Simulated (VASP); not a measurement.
The system is TiSe.

```xyz
2
Lattice="3.2981 0.0000 0.0000 0.0000 3.2981 0.0000 0.0000 0.0000 3.2981" Properties=species:S:1:pos:R:3 pbc="T T T"
Ti    0.0000    0.0000    0.0000
Se    1.6491    1.6491    1.6491
```

The cell was generated, and may not be a known phase.

| Item | Value |
| --- | --- |
| Program | VASP 6.6.1 |
| Task | relaxation of cell and atoms |
| Functional | PBE |
| Potentials or basis | VASP PAW PBE potentials, release 64 (Ti_sv, Se) |
| Cutoff | 500 eV |
| k mesh | 6 × 6 × 6 |
| Occupations | gaussian, width 0.1 eV |
| Spin | collinear spin |
| Starting moments | [1.0, 0.0] μB |

At the start: pressure -8.2 GPa; volume 17.94 Å³/atom.

Task: Where does the relaxation end?

Result: Over 3 steps the energy falls by 40.5 meV/atom and the volume is 16.48 Å³/atom (-8.1 %); space group Pm-3m (No. 221, to 0.1 Å) before and after; moment 0.00 μB per cell.

The path:
| step | energy change (eV) | largest force (eV/Å) | pressure (GPa) | volume (Å³) |
| --- | --- | --- | --- | --- |
| 1 | 0.0000 | 0.0000 | -8.20 | 35.88 |
| 2 | -0.0485 | 0.0000 | 6.65 | 31.32 |
| 3 | -0.0809 | 0.0000 | -0.03 | 32.96 |

Final structure:
```cif
data_structure
_symmetry_space_group_name_H-M 'P 1'
_symmetry_Int_Tables_number 1
_cell_length_a 3.2063
_cell_length_b 3.2063
_cell_length_c 3.2063
_cell_angle_alpha 90.000
_cell_angle_beta 90.000
_cell_angle_gamma 90.000
_cell_volume 32.96
loop_
_atom_site_label
_atom_site_type_symbol
_atom_site_fract_x
_atom_site_fract_y
_atom_site_fract_z
_atom_site_occupancy
Ti1 Ti 0.00000 0.00000 0.00000 1
Se1 Se 0.50000 0.50000 0.50000 1
```

The PBE cell relaxation behind this (2 atoms in its input) took 45 s of wall time on one MPI rank of Intel Xeon (Emerald Rapids). Command: `mpirun -np 1 vasp_std > vasp.out`. The host was shared with other jobs, which can slow a run.
